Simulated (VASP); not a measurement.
A run of VASP 6.6.1:

Contents of INCAR:

```
  ALGO = Normal
  EDIFF = 1E-6
  ENCUT = 520
  GGA = PE
  GGA_COMPAT = False
  ISIF = 2
  ISMEAR = -1
  LASPH = True
  LCHARG = False
  LMAXMIX = 4
  LNONCOLLINEAR = True
  LORBIT = 11
  LORBMOM = True
  LREAL = False
  LSORBIT = True
  LWAVE = False
  MAGMOM = 0 0 0
  NBANDS = 19
  NELM = 150
  PREC = Accurate
  SIGMA = 0.05
```

Contents of KPOINTS:

```
k-points
0
Gamma
  15 15 15
```

The input POSCAR:

```
Os
1.0
    2.5574094138      0.0000000000      0.0000000000
    0.0000000000      2.5574094138      0.0000000000
    0.0000000000      0.0000000000      2.5574094138
Os
1
Direct
    0.0000000000      0.0000000000      0.0000000000
```

Potentials or basis: VASP PAW PBE potentials, release 64 (Os).

Command:

```console
$ cat potpaw_PBE.64/Os/POTCAR > POTCAR
$ mpirun -np 1 vasp_ncl > vasp.out
```

Hardware: 1 thread of AMD EPYC 7R43 64-Core Processor (Zen 3) (shared host).

Question: Estimate the wall time of this run.

Answer: Run time: 110 s on 1 thread of AMD EPYC 7R43 64-Core Processor (Zen 3) (shared host), peak memory 0.15 GiB. Counts: scf iterations 13, k points 120.
